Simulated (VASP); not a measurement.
Wanted: the native input for a VASP 6.6.1 run.

* Task: single point
* Functional: PBE
* Potentials or basis: VASP PAW PBE potentials, release 64 (Ti_sv, O)
* Cutoff: 600 eV
* k mesh: 8 × 8 × 8
* Occupations: fermi-dirac, width 0.0612256 eV
* Spin: no spin polarisation
* Dipole correction: no
* Further INCAR settings: ALGO = Normal; EDIFF = 1e-06; NBANDS = 53

The structure of Ti2O3 lies in POSCAR:

```
Ti2O3
1.0
    4.8326112517      0.0000000000      0.0000000000
    0.0000000000      4.8326112517      0.0000000000
    0.0000000000      0.0000000000      4.8326112517
Ti O
4 6
Direct
    0.2500000000      0.2500000000      0.2500000000
    0.7500000000      0.7500000000      0.2500000000
    0.7500000000      0.2500000000      0.7500000000
    0.2500000000      0.7500000000      0.7500000000
    0.5000000000      0.0000000000      0.0000000000
    0.0000000000      0.5000000000      0.0000000000
    0.0000000000      0.0000000000      0.5000000000
    0.5000000000      0.5000000000      0.0000000000
    0.5000000000      0.0000000000      0.5000000000
    0.0000000000      0.5000000000      0.5000000000
```

The input as run:

INCAR

```
ALGO = Normal
EDIFF = 1E-6
ENCUT = 600
GGA = PE
GGA_COMPAT = F
ISIF = 2
ISMEAR = -1
LASPH = T
LCHARG = F
LREAL = F
LWAVE = F
NBANDS = 53
NELM = 120
PREC = Accurate
SIGMA = 0.06122561905347299
```

KPOINTS

```
k-points
0
Gamma
  8 8 8
```

Potentials or basis: VASP PAW PBE potentials, release 64 (Ti_sv, O).

Command:

```console
$ cat potpaw_PBE.64/Ti_sv/POTCAR potpaw_PBE.64/O/POTCAR > POTCAR
$ mpirun -np 1 vasp_std > vasp.out
```

Results of the run:

| Quantity | Value |
| --- | --- |
| Pressure | -7.1 GPa |
| Band gap on the k mesh | zero (bands 42 and 43 overlap by 0.26 eV) |

Caveat: the cell stands under tension; semilocal functionals often make such compounds metallic where correlation or magnetic order opens a gap, which also shifts bond lengths.

Wall time 3.3 min on 1 thread of Oxide Virtual Turin-like Processor, with other jobs on the host, peak memory 0.32 GiB.
